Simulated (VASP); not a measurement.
Crystal: CeO2.

```xyz
3
Lattice="0.0000 2.6812 2.6812 2.6812 0.0000 2.6812 2.6812 2.6812 0.0000" Properties=species:S:1:pos:R:3 pbc="T T T"
Ce    0.0000    0.0000    0.0000
O     1.3406    1.3406    1.3406
O     4.0217    4.0217    4.0217
```

Base run:

- Program: VASP 6.6.1
- Functional: PBE
- Potentials or basis: VASP PAW PBE potentials, release 64 (Ce, O)
- Cutoff: 600 eV
- k mesh: 6 × 6 × 6
- Occupations: fermi-dirac, width 0.02 eV
- Spin: collinear spin, ferromagnetic start
- Starting moments: [2.0, 0.0, 0.0] μB
- Fixed moment: 2 μB
- Hubbard terms: Ce f U = 4.7 eV

Its results: pressure 33.9 GPa; site moments Ce +0.92; O +0.41 μB.

Problem. The run is repeated on the same cell with these changes: fixed moment from 2 μB to 4 μB; moments at the start from [2.0, 0.0, 0.0] to [4.0, 0.0, 0.0]. What comes out?

Solution. Pressure 47.2 GPa; site moments Ce +1.56; O +0.85 μB.

Caveats: the magnetic or orbital state may not be the lowest; the cell stands under pressure; the total moment is fixed, so each spin has its own Fermi level and the state may be an excited one.

Cost: of two timed runs behind this (PBE+U single point; inputs of 3 atoms), the shorter took 40 s of wall time and the longer 45 s, on one MPI rank of Intel Xeon 8481C. Launch command: `mpirun -np 1 vasp_std > vasp.out`. The hosts were shared with other jobs, which can slow a run.
